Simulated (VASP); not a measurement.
**InSe: single point with PBE**

The system is InSe.

```
In Se
1.0
     0.00000    4.11000    0.00000
    -1.59941    0.00000    4.32365
     5.86790   -2.05500    0.00000
In Se
2 2
Direct
  0.88400 0.00500 0.76800
  0.12026 0.99500 0.24052
  0.66000 0.64200 0.32000
  0.34000 0.35800 0.68000
```

```
Program                : VASP 6.6.1
Task                   : single point
Functional             : PBE
Potentials or basis    : VASP PAW PBE potentials, release 64 (In_d, Se)
Cutoff                 : 500 eV
k mesh                 : 8 × 8 × 8
Occupations            : gaussian, width 0.05 eV
Spin                   : no spin polarisation
Dipole correction      : no
Further INCAR settings : ALGO = Normal; EDIFF = 1e-06; NBANDS = 27
```

| Quantity | Value |
| --- | --- |
| Pressure | 3.4 GPa |
| Largest force | 1.028 eV/Å |
| Band gap on the k mesh | 0.97 eV (least direct gap 1.35 eV) |

Forces on the atoms (eV/Å):
```
In   0.241  0.000  0.511
In  -0.493  0.000 -0.637
Se  -0.713  0.000 -0.230
Se   0.964  0.000  0.356
```

Stress tensor (GPa, compression positive):
```
5.30 0.00 2.72
0.00 1.81 0.00
2.72 0.00 2.99
```

Levels at points of the mesh, in eV from the valence-band top:
| k point | band 17 | band 18 | band 19 | band 20 | band 21 | band 22 |
| --- | --- | --- | --- | --- | --- | --- |
| (0.00, 0.00, 0.00) | -2.31 | -1.73 | -1.12 | 2.81 | 3.50 | 4.42 |
| (0.50, 0.00, 0.00) | -1.68 | -1.53 | -1.17 | 1.54 | 2.47 | 3.20 |
| (0.00, 0.50, 0.00) | -1.59 | -1.15 | -0.35 | 1.11 | 2.40 | 3.46 |
| (0.50, 0.50, 0.00) | -2.75 | -2.38 | -1.62 | 2.21 | 3.37 | 4.06 |
| (0.00, 0.00, 0.50) | -1.19 | -0.63 | -0.29 | 1.07 | 2.97 | 3.04 |
| (0.00, 0.50, 0.50) | -1.40 | -1.33 | -0.48 | 2.41 | 3.00 | 3.27 |

It took 8.6 min on 1 thread of Oxide Virtual Turin-like Processor (shared host), peak memory 0.43 GiB.

Caveat: the cell stands under pressure; spin-orbit coupling is left out, which moves the levels of the heavy elements; forces of over 1 eV/Å act on the atoms, so gaps and moduli don't describe the material at rest. A hybrid or GW would open this gap; PBE tends to underestimate it.
